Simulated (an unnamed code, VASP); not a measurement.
## Two plane-wave programs on Ge

The input POSCAR:

```
Ge
1.0
   -2.6097610844      2.6097610844      1.3598953547
    2.6097610844     -2.6097610844      1.3598953547
    2.6097610844      2.6097610844     -1.3598953547
Ge
2
Direct
    0.2500000000      0.7500000000      0.5000000000
    0.5000000000      0.5000000000      0.0000000000
```

Contents of INCAR.step1:

```
ALGO = Normal
EDIFF = 1E-4
ENCUT = 520
GGA = PE
ISMEAR = 0
LASPH = True
LCHARG = False
LREAL = False
LWAVE = True
NBANDS = 21
NELM = 60
PREC = Accurate
SIGMA = 0.15
```

Contents of INCAR.step2:

```
ALGO = Normal
EDIFF = 1E-6
ENCUT = 520
ISIF = 2
ISMEAR = 0
ISTART = 1
LASPH = True
LCHARG = False
LMIXTAU = True
LREAL = False
LWAVE = False
METAGGA = R2SCAN
NBANDS = 21
NELM = 60
PREC = Accurate
SIGMA = 0.15
```

KPOINTS

```
k-points
0
Gamma
  22 22 22
```

Input for the unnamed code:

```yaml
crystal:
  lattice:
    - [-2.6097610844, 2.6097610844, 1.3598953547]
    - [2.6097610844, -2.6097610844, 1.3598953547]
    - [2.6097610844, 2.6097610844, -1.3598953547]
  atoms:
    - { symbol: Ge, position: [0.25, 0.75, 0.5] }
    - { symbol: Ge, position: [0.5, 0.5, 0.0] }
basis:
  ecutwfc: 500
kpoints:
  mp_grid: { grid: [22, 22, 22] }
hamiltonian:
  xc: r2scan
scf:
  occupations: { method: gaussian, width: 0.15 }
output:
  forces: true
  stress: true
  eigenvalues: true
  write_density: true
  write_potential: true
  elf: true
  volumetric_format: npy
```

Alike in both runs: task single point; functional r2SCAN; k mesh 22 × 22 × 22; occupations gaussian, width 0.15 eV; no spin polarisation.

|  | VASP | unnamed code |
| --- | --- | --- |
| version | VASP 6.6.1 | unnamed code |
| potentials or method | VASP PAW PBE potentials, release 64 (Ge_d) | scalar-relativistic, plane waves, PAW |
| plane-wave cutoff (eV) | 520 | 500 |
| valence electrons in the cell | 28 | 28 |

The unnamed code gave:

| Item | Value |
| --- | --- |
| gap on the k mesh at the Fermi level (eV) | none |
| pressure (GPa) | 0.7 |
| traceless stress, the component that is largest in VASP (GPa) | 3.24 |

Question: Which values does VASP return?

Answer: gap on the k mesh at the Fermi level (eV): none; pressure (GPa): 0.6; traceless stress, the component that is largest in VASP (GPa): 3.21.

VASP's potentials were made for PBE, not for r2SCAN. A gap of «none» marks a metal or a gap that the smearing closes.

How long it took:

|  | unnamed code | VASP |
| --- | --- | --- |
| wall time | 227 s | not given |
| run on | 1 thread | 1 core |
| processor | AMD EPYC (Zen 3) | Intel Xeon 6975P-C (Granite Rapids) |
| launch command | `dft run input.yaml --threads 1 --pin off --max-ram 2560MiB --backend cpu --events-out ev --progress --plain --runs-dir out` | `mpirun -np 1 vasp_std > vasp.out` |

Each time is that of a single run on a shared host, so it is rough. A run may also have computed things that aren't shown. The unnamed code was a development build. These times show the scale of the cost.
